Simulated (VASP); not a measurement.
# TiAl2 (Cmmm) in VASP: further runs, part 2 of 2

VASP 6.6.1. The steps go on from the part before.

## 3. Relaxation of shape and atoms at fixed volume, PBEsol (14.63 Å³/atom)

INCAR reads:

```
SYSTEM = TiAl2
PREC = Accurate
ENCUT = 600
EDIFF = 1E-6
ISMEAR = 0
SIGMA = 0.1
LREAL = .FALSE.
LASPH = .TRUE.
NELM = 80
ALGO = Fast
ISIF = 4
LWAVE = .FALSE.
LCHARG = .FALSE.
GGA = PS
IBRION = 2
NSW = 50
EDIFFG = -0.01
```

KPOINTS reads:

```
Automatic mesh
0
G
  10 10 10
  0 0 0
```

POSCAR reads:

```
TiAl2
1.0
    1.9107340096     -5.9047810184      0.0000000000
    1.9107340096      5.9047810184      0.0000000000
    0.0000000000      0.0000000000      3.8898922595
Ti Al
2 4
Direct
    0.6564400034      0.3435599966      0.0000000000
    0.3435599966      0.6564400034      0.0000000000
    0.0000000000      0.0000000000      0.0000000000
    0.8274747139      0.1725252861      0.5000000000
    0.1725252861      0.8274747139      0.5000000000
    0.5000000000      0.5000000000      0.5000000000
```

Potentials or basis: VASP PAW PBE potentials, release 64 (Ti_sv, Al).

Started as:

```sh
$ cat potpaw_PBE.64/Ti_sv/POTCAR potpaw_PBE.64/Al/POTCAR > POTCAR
$ mpirun -np 1 vasp_std > vasp.out
```

OUTCAR:

```text
SYSTEM = TiAl2
   PREC = Accurate
   ENCUT = 600
   EDIFF = 1E-6
   ISMEAR = 0
   LREAL = .FALSE.
   LASPH = .TRUE.
   NELM = 80
   ISIF = 4
   GGA = PS
   IBRION = 2
   NSW = 50
   EDIFFG = -0.01

 ion  position               nearest neighbor table
   1  0.656  0.344  0.000-   3 2.66   3 2.66   6 2.68   6 2.68   5 2.73   5 2.73   5 2.73   5 2.73
                             4 2.80   4 2.80
   2  0.344  0.656  0.000-   3 2.66   3 2.66   6 2.68   6 2.68   4 2.73   4 2.73   4 2.73   4 2.73
                             5 2.80   5 2.80
   3  0.000  0.000  0.000-   1 2.66   2 2.66   1 2.66   2 2.66   6 2.73   6 2.73   6 2.73   6 2.73
                             4 2.82   4 2.82   5 2.82   5 2.82
   4  0.827  0.173  0.500-   5 2.65   5 2.65   2 2.73   2 2.73   2 2.73   2 2.73   6 2.79   6 2.79
                             1 2.80   1 2.80   3 2.82   3 2.82
   5  0.173  0.827  0.500-   4 2.65   4 2.65   1 2.73   1 2.73   1 2.73   1 2.73   6 2.79   6 2.79
                             2 2.80   2 2.80   3 2.82   3 2.82
[... 369 lines left out ...]
 E-fermi :   9.3189     XC(G=0): -11.2956

 val. band max:        9.3158578790   @ k =   0.4000   0.0000   0.3000
 cond. band min:       9.3190561770   @ k =   0.1000   0.0000   0.0000
 fundamental gap:      0.0031982979
 Fermi energy:         9.3188701407

 k-point     1 :       0.0000    0.0000    0.0000
  band No.  band energies     occupation
      1     -46.9531      2.00000
      2     -46.9117      2.00000
      3     -23.4359      2.00000
      4     -23.4115      2.00000
      5     -23.3914      2.00000
      6     -23.3805      2.00000
[... 589 lines left out ...]
     21      10.1219      0.00000
     22      11.3228      0.00000

 [... further k-points ...]

------------------------ aborting loop because EDIFF is reached ----------------------------------------

  FORCE on cell =-STRESS in cart. coord.  units (eV):
  Direction    XX          YY          ZZ          XY          YZ          ZX
  --------------------------------------------------------------------------------------
  -------------------------------------------------------------------------------------
  Total        4.4457515      4.4363552      4.4958021      0.0000000      0.0000000      0.0000000
  in kB       81.1491866     80.9776734     82.0627696      0.0000000      0.0000000      0.0000000
  external PRESSURE =      81.3965432 kB  Pullay stress =       0.0000000 kB
[... 21 lines left out ...]
  FREE ENERGIE OF THE ION-ELECTRON SYSTEM (eV)
  ---------------------------------------------------
  free  energy   TOTEN  =       -35.5140071871 eV

  energy  without entropy=      -35.5010640381  energy(sigma->0) =      -35.50753561

 reached required accuracy - stopping structural energy minimisation
```

OSZICAR:

```text
N       E                     dE             d eps       ncg     rms          rms(c)
DAV:   1     0.357784278809E+03    0.35778E+03   -0.18455E+04  8216   0.185E+03
DAV:   2     0.560311149799E+01   -0.35218E+03   -0.34787E+03  8202   0.506E+02
DAV:   3    -0.355406374387E+02   -0.41144E+02   -0.40602E+02 14710   0.138E+02
[... 67 lines left out ...]
RMM:   2    -0.355139945955E+02   -0.16235E-03   -0.19973E-03 10008   0.403E-01    0.239E-02
RMM:   3    -0.355140039518E+02   -0.93563E-05   -0.21857E-04 10234   0.161E-01    0.121E-02
RMM:   4    -0.355140055402E+02   -0.15883E-05   -0.48222E-05 11095   0.703E-02    0.402E-03
RMM:   5    -0.355140068418E+02   -0.13017E-05   -0.16885E-05 10786   0.370E-02    0.208E-03
RMM:   6    -0.355140071871E+02   -0.34528E-06   -0.56093E-06  7464   0.182E-02
   5 F= -.35514007E+02 E0= -.35507536E+02  d E =-.312670E-03
```

CONTCAR:

```text
TiAl2
   1.00000000000000
     1.9115509466661447   -5.9071535911764093    0.0000000000000000
     1.9115509466661447    5.9071535911764093    0.0000000000000000
     0.0000000000000000    0.0000000000000000    3.8866681570821169
  Ti              Al
     2     4
Direct
     0.6566926826205439    0.3433073173794560    0.0000000000000000
     0.3433073173794560    0.6566926826205439    0.0000000000000000
     0.0000000000000000    0.0000000000000000    0.0000000000000000
     0.8277819883932602    0.1722180116067397    0.5000000000000000
     0.1722180116067397    0.8277819883932602    0.5000000000000000
     0.5000000000000000    0.5000000000000000    0.5000000000000000

  0.00000000E+00  0.00000000E+00  0.00000000E+00
  0.00000000E+00  0.00000000E+00  0.00000000E+00
  0.00000000E+00  0.00000000E+00  0.00000000E+00
  0.00000000E+00  0.00000000E+00  0.00000000E+00
  0.00000000E+00  0.00000000E+00  0.00000000E+00
  0.00000000E+00  0.00000000E+00  0.00000000E+00
```

Wall time 72 min (1 thread of Intel Xeon 8259CL, shared host); peak memory 0.59 GiB.

What came out:

| Quantity | Value |
| --- | --- |
| Free energy | -35.5140 eV |
| Energy gained by relaxing | 0.1 meV/atom |
| Ionic steps | 5 |
| Pressure after relaxing | 8.1 GPa |
| Largest force after relaxing | 0.009 eV/Å |
| Band gap on the k mesh | zero (bands 18 and 19 overlap by 1.67 eV) |

Forces in eV/Å, atoms in the order of the input:
```
Ti   0.000  0.002  0.000
Ti   0.000 -0.002  0.000
Al   0.000  0.000  0.000
Al   0.000 -0.009  0.000
Al   0.000  0.009  0.000
Al   0.000  0.000  0.000
```

Stress tensor (GPa, compression positive):
```
8.11 0.00 0.00
0.00 8.10 0.00
0.00 0.00 8.21
```

Step by step:
```
step  energy change (eV)  largest force (eV/Å)  pressure (GPa)  volume (Å³)
   1              0.0000                0.0432            8.18        87.78
   2             -0.0003                0.0233            8.15        87.78
   3             -0.0003                0.0138            8.14        87.78
   4             -0.0002                0.0190            8.13        87.78
   5             -0.0003                0.0089            8.14        87.78
```

Final structure:
```xyz
6
Lattice="1.9116 -5.9072 0.0000 1.9116 5.9072 0.0000 0.0000 0.0000 3.8867" Properties=species:S:1:pos:R:3 pbc="T T T"
Ti    1.9116   -1.8512    0.0000
Ti    1.9116    1.8512    0.0000
Al    0.0000    0.0000    0.0000
Al    1.9116   -3.8725    1.9433
Al    1.9116    3.8725    1.9433
Al    1.9116    0.0000    1.9433
```

Levels at points of the mesh, in eV from the Fermi level:
| k point | band 15 | band 16 | band 17 | band 18 | band 19 | band 20 | band 21 | band 22 |
| --- | --- | --- | --- | --- | --- | --- | --- | --- |
| (0.00, 0.00, 0.00) | -1.68 | -0.69 | -0.56 | -0.55 | 0.37 | 0.59 | 0.92 | 1.10 |
| (0.50, 0.00, 0.00) | -1.76 | -1.36 | -1.06 | -0.27 | 0.87 | 1.23 | 1.42 | 1.58 |
| (0.50, 0.50, 0.00) | -1.85 | -1.30 | -0.70 | -0.51 | 0.22 | 1.28 | 1.29 | 1.34 |
| (0.00, 0.00, 0.50) | -1.66 | -0.91 | -0.18 | 0.07 | 0.65 | 1.13 | 1.19 | 1.40 |
| (0.50, 0.00, 0.50) | -2.49 | -1.77 | -1.60 | -1.18 | -0.57 | 1.38 | 1.43 | 1.43 |
| (0.50, 0.50, 0.50) | -2.10 | -0.90 | 0.06 | 0.99 | 1.05 | 1.49 | 1.64 | 1.76 |

Caveat: the PAW data sets were made with another functional, which shifts forces and pressure a little.

## 4. Relaxation of cell and atoms, PBEsol, target pressure -3 GPa, at which the enthalpy is minimised

INCAR reads:

```
SYSTEM = TiAl2
PREC     = Accurate       ! precision mode
ENCUT    = 600            ! plane-wave cutoff, eV
EDIFF    = 1E-6           ! SCF threshold, eV
ISMEAR   = 0              ! smearing method
SIGMA    = 0.1            ! smearing width, eV
LREAL    = .False.        ! projectors in reciprocal space
LASPH    = .True.         ! aspherical terms in the spheres
NELM     = 80             ! most SCF steps
ALGO     = Fast           ! electronic algorithm
ISIF     = 3              ! what is computed and relaxed
LWAVE    = .False.        ! write WAVECAR
LCHARG   = .False.        ! write CHGCAR
GGA      = PS             ! functional
IBRION   = 2              ! ionic algorithm
NSW      = 70             ! ionic steps
EDIFFG   = -0.008         ! ionic threshold
PSTRESS  = -30.0
```

KPOINTS reads:

```
regular mesh
0
Gamma
  10 10 10
  0 0 0
```

POSCAR reads:

```
TiAl2
1.0
    1.9688183523     -6.0833910856      0.0000000000
    1.9688183523      6.0833910856      0.0000000000
    0.0000000000      0.0000000000      4.0100738835
Ti Al
2 4
Direct
    0.6562199824      0.3437800176      0.0000000000
    0.3437800176      0.6562199824      0.0000000000
    0.0000000000      0.0000000000      0.0000000000
    0.8270962382      0.1729037618      0.5000000000
    0.1729037618      0.8270962382      0.5000000000
    0.5000000000      0.5000000000      0.5000000000
```

Potentials or basis: VASP PAW PBE potentials, release 64 (Ti_sv, Al).

Started as:

```sh
$ cat potpaw_PBE.64/Ti_sv/POTCAR potpaw_PBE.64/Al/POTCAR > POTCAR
$ mpirun -np 1 vasp_std > vasp.out
```

OUTCAR:

```text
SYSTEM = TiAl2
   PREC = Accurate
   ENCUT = 600
   EDIFF = 1E-6
   ISMEAR = 0
   LREAL = .False.
   LASPH = .True.
   NELM = 80
   ISIF = 3
   GGA = PS
   IBRION = 2
   NSW = 70
   EDIFFG = -0.008
   PSTRESS = -30.0

 ion  position               nearest neighbor table
   1  0.656  0.344  0.000-   3 2.74   3 2.74   6 2.76   6 2.76   5 2.82   5 2.82   5 2.82   5 2.82
                             4 2.89   4 2.89
   2  0.344  0.656  0.000-   3 2.74   3 2.74   6 2.76   6 2.76   4 2.82   4 2.82   4 2.82   4 2.82
                             5 2.89   5 2.89
   3  0.000  0.000  0.000-   1 2.74   2 2.74   1 2.74   2 2.74   6 2.81   6 2.81   6 2.81   6 2.81
                             4 2.91   4 2.91   5 2.91   5 2.91
   4  0.827  0.173  0.500-   5 2.72   5 2.72   2 2.82   2 2.82   2 2.82   2 2.82   6 2.88   6 2.88
                             1 2.89   1 2.89   3 2.91   3 2.91
   5  0.173  0.827  0.500-   4 2.72   4 2.72   1 2.82   1 2.82   1 2.82   1 2.82   6 2.88   6 2.88
                             2 2.89   2 2.89   3 2.91   3 2.91
   6  0.500  0.500  0.500-   1 2.76   2 2.76   1 2.76   2 2.76   3 2.81   3 2.81   3 2.81   3 2.81
                             5 2.88   4 2.88   5 2.88   4 2.88

  LATTYP: Found a base centered orthorhombic cell.
 ALAT       =     3.9376367046
 B/A-ratio  =     3.0898691484
 C/A-ratio  =     1.0183961052
[... 198 lines left out ...]
  --------------------------------------------------------------------------------------
  -------------------------------------------------------------------------------------
  Total       -1.7040628     -1.7163173     -1.6417900     -0.0000000      0.0000000      0.0000000
  in kB      -28.4225089    -28.6269054    -27.3838457     -0.0000000      0.0000000      0.0000000
  external PRESSURE =       1.8555800 kB  Pullay stress =     -30.0000000 kB
[... 197 lines left out ...]
--------------------------------------- Ionic step        6  -------------------------------------------

 number of electron      35.9999999 magnetization

 Free energy of the ion-electron system (eV)
  ---------------------------------------------------
  ext. energy  EPLUGINS =         0.00000000
  ---------------------------------------------------
  free energy    TOTEN  =       -35.62788023 eV

  energy without entropy =      -35.61448948  energy(sigma->0) =      -35.62118486

 E-fermi :   8.3579     XC(G=0): -10.9171

 val. band max:        8.3489424340   @ k =  -0.4000   0.4000   0.5000
 cond. band min:       8.3627660131   @ k =  -0.2000   0.2000   0.3000
 fundamental gap:      0.0138235791
 Fermi energy:         8.3578865329

 k-point     1 :       0.0000    0.0000    0.0000
  band No.  band energies     occupation
      1     -48.1411      2.00000
      2     -48.1137      2.00000
      3     -24.5947      2.00000
      4     -24.5640      2.00000
      5     -24.5505      2.00000
      6     -24.5354      2.00000
[... 589 lines left out ...]
     21       9.1057      0.00000
     22      10.1468      0.00000

 [... further k-points ...]

------------------------ aborting loop because EDIFF is reached ----------------------------------------

  FORCE on cell =-STRESS in cart. coord.  units (eV):
  Direction    XX          YY          ZZ          XY          YZ          ZX
  --------------------------------------------------------------------------------------
  -------------------------------------------------------------------------------------
  Total       -1.7913661     -1.7898756     -1.8123231      0.0000000      0.0000000      0.0000000
  in kB      -29.8783990    -29.8535395    -30.2279438      0.0000000      0.0000000      0.0000000
  external PRESSURE =       0.0133726 kB  Pullay stress =     -30.0000000 kB
[... 25 lines left out ...]
  energy  without entropy=      -35.6144894791  energy(sigma->0) =      -35.62118486

  enthalpy is  TOTEN    =       -37.4265369418 eV   P V=       -1.7986567108

 reached required accuracy - stopping structural energy minimisation
```

CONTCAR:

```text
TiAl2
   1.00000000000000
     1.9685793766875370   -6.0818909535700092    0.0000000000000000
     1.9685793766875370    6.0818909535700092    0.0000000000000000
     0.0000000000000000    0.0000000000000000    4.0115855129018909
  Ti              Al
     2     4
Direct
     0.6560518460288898    0.3439481539711102    0.0000000000000000
     0.3439481539711102    0.6560518460288898    1.0000000000000000
     1.0000000000000000    1.0000000000000000    1.0000000000000000
     0.8268139762946513    0.1731860237053487    0.5000000000000000
     0.1731860237053487    0.8268139762946513    0.5000000000000000
     0.5000000000000000    0.5000000000000000    0.5000000000000000

  0.00000000E+00  0.00000000E+00  0.00000000E+00
  0.00000000E+00  0.00000000E+00  0.00000000E+00
  0.00000000E+00  0.00000000E+00  0.00000000E+00
  0.00000000E+00  0.00000000E+00  0.00000000E+00
  0.00000000E+00  0.00000000E+00  0.00000000E+00
  0.00000000E+00  0.00000000E+00  0.00000000E+00
```

Wall time 70 min (1 thread of Intel Xeon Platinum 8259CL at 2.50GHz (Skylake/Cascade Lake), shared host); peak memory 0.62 GiB.

Results:

```
Free energy                                                : -35.6279 eV
Energy change on relaxing (the run minimises the enthalpy) : -0.0 meV/atom
Ionic steps                                                : 6
Pressure after relaxing                                    : -3.0 GPa
Band gap on the k mesh                                     : zero (bands 18 and 19 overlap by 1.49 eV)
```

Forces on the atoms (eV/Å):
```
Ti   0.000  0.002  0.000
Ti   0.000 -0.002  0.000
Al   0.000  0.000  0.000
Al   0.000  0.003  0.000
Al   0.000 -0.003  0.000
Al   0.000  0.000  0.000
```

Step by step:
```
step  energy change (eV)  largest force (eV/Å)  pressure (GPa)  volume (Å³)
   1              0.0000                0.0287           -2.81        96.06
   2              0.0050                0.0214           -3.26        96.32
   3              0.0014                0.0267           -3.08        96.13
   4              0.0012                0.0143           -3.06        96.13
   5              0.0010                0.0048           -3.04        96.12
   6             -0.0001                0.0025           -3.00        96.06
```

Final structure:
```cif
data_structure
_symmetry_space_group_name_H-M 'P 1'
_symmetry_Int_Tables_number 1
_cell_length_a 6.3926
_cell_length_b 6.3926
_cell_length_c 4.0116
_cell_angle_alpha 90.000
_cell_angle_beta 90.000
_cell_angle_gamma 144.129
_cell_volume 96.06
loop_
_atom_site_label
_atom_site_type_symbol
_atom_site_fract_x
_atom_site_fract_y
_atom_site_fract_z
_atom_site_occupancy
Ti1 Ti 0.65605 0.34395 0.00000 1
Ti2 Ti 0.34395 0.65605 0.00000 1
Al1 Al 0.00000 0.00000 0.00000 1
Al2 Al 0.82681 0.17319 0.50000 1
Al3 Al 0.17319 0.82681 0.50000 1
Al4 Al 0.50000 0.50000 0.50000 1
```

Caveat: the cell is relaxed towards a set pressure, so the run minimises the enthalpy, not the energy; the PAW data sets were made with another functional, which shifts forces and pressure a little.

## 5. Single point, PBEsol

INCAR reads:

```
PREC     = Accurate       # precision mode
ENCUT    = 520            # plane-wave cutoff, eV
EDIFF    = 1E-6           # SCF threshold, eV
ISMEAR   = 0              # smearing method
SIGMA    = 0.15           # smearing width, eV
LREAL    = F              # projectors in reciprocal space
LASPH    = T              # aspherical terms in the spheres
NELM     = 80             # most SCF steps
ALGO     = Fast           # electronic algorithm
ISIF     = 2              # what is computed and relaxed
LWAVE    = F              # write WAVECAR
LCHARG   = F              # write CHGCAR
GGA      = PS             # functional
NBANDS   = 27             # bands
```

KPOINTS reads:

```
regular mesh
0
Gamma
  10 10 8
```

POSCAR reads:

```
TiAl2
1.0
    1.9503339394     -6.0262766718      0.0000000000
    1.9503339394      6.0262766718      0.0000000000
    0.0000000000      0.0000000000      3.9724249782
Ti Al
2 4
Direct
    0.6562199823      0.3437800177      0.0000000000
    0.3437800177      0.6562199823      0.0000000000
    0.0000000000      0.0000000000      0.0000000000
    0.8270962381      0.1729037619      0.5000000000
    0.1729037619      0.8270962381      0.5000000000
    0.5000000000      0.5000000000      0.5000000000
```

Started as:

```sh
$ cat potpaw_PBE.64/Ti_sv/POTCAR potpaw_PBE.64/Al/POTCAR > POTCAR
$ mpirun -np 1 vasp_std > vasp.out
```

Wall time 13 min (1 thread of Intel Xeon Platinum 8488C (Sapphire Rapids), shared host); peak memory 0.48 GiB.

Results (log left out):

| Item | Value |
| --- | --- |
| Free energy | -35.6601 eV |
| Pressure | 0.0 GPa |
| Largest force | 0.014 eV/Å |
| Band gap on the k mesh | zero (bands 18 and 19 overlap by 1.55 eV) |

Forces on the atoms (eV/Å):
```
Ti   0.000 -0.010  0.000
Ti   0.000  0.010  0.000
Al   0.000  0.000  0.000
Al   0.000 -0.014  0.000
Al   0.000  0.014  0.000
Al   0.000  0.000  0.000
```

Stress tensor (GPa, compression positive):
```
 0.07  0.00  0.00
 0.00  0.09  0.00
 0.00  0.00 -0.13
```

Levels at points of the mesh, in eV from the Fermi level:
```csv
k point,band 16,band 17,band 18,band 19,band 20,band 21
"(0.00, 0.00, 0.00)",-0.73,-0.55,-0.51,0.36,0.56,0.85
"(0.50, 0.00, 0.00)",-1.30,-1.00,-0.29,0.82,1.16,1.31
"(0.50, 0.50, 0.00)",-1.28,-0.72,-0.54,0.22,1.18,1.22
"(0.00, 0.00, 0.50)",-0.85,-0.21,0.07,0.55,1.03,1.11
"(0.50, 0.00, 0.50)",-1.77,-1.52,-1.15,-0.57,1.25,1.29
"(0.50, 0.50, 0.50)",-0.86,0.06,0.82,0.94,1.35,1.47
```

Caveat: the PAW data sets were made with another functional, which shifts forces and pressure a little.

## 6. Summary

```tsv
task	cell	k mesh	cutoff (eV)	smearing	gap on the mesh (eV)	pressure (GPa)	largest force (eV/Å)
single point	a = 3.901, b = 12.053, c = 3.972 Å, 12 atoms, atomic positions A	10 × 4 × 10	520	gaussian 0.1 eV	none	0.1	0.01
relaxation of shape and atoms at fixed volume	relaxed from a = 6.206, b = 6.206, c = 3.890 Å, angles 90.0, 90.0, 144.1°, 6 atoms, atomic positions B	10 × 10 × 10	600	gaussian 0.1 eV	none	8.1	0.01
relaxation of cell and atoms	relaxed to -3 GPa from a = 6.394, b = 6.394, c = 4.010 Å, angles 90.0, 90.0, 144.1°, 6 atoms, atomic positions C	10 × 10 × 10	600	gaussian 0.1 eV	none	-3.0	-
single point	a = 6.334, b = 6.334, c = 3.972 Å, angles 90.0, 90.0, 144.1°, 6 atoms, atomic positions C	10 × 10 × 8	520	gaussian 0.15 eV	none	0.0	0.01
```

Alike in all rows: level PBEsol; potentials or basis VASP PAW PBE potentials, release 64 (Ti_sv, Al); no spin polarisation.

Caveats: the PAW data sets were made with another functional, which shifts forces and pressure a little; the cell is relaxed towards a set pressure, so the run minimises the enthalpy, not the energy (at least some runs).

Total energies depend on the potentials used, so only differences within one code and one set of settings carry meaning.
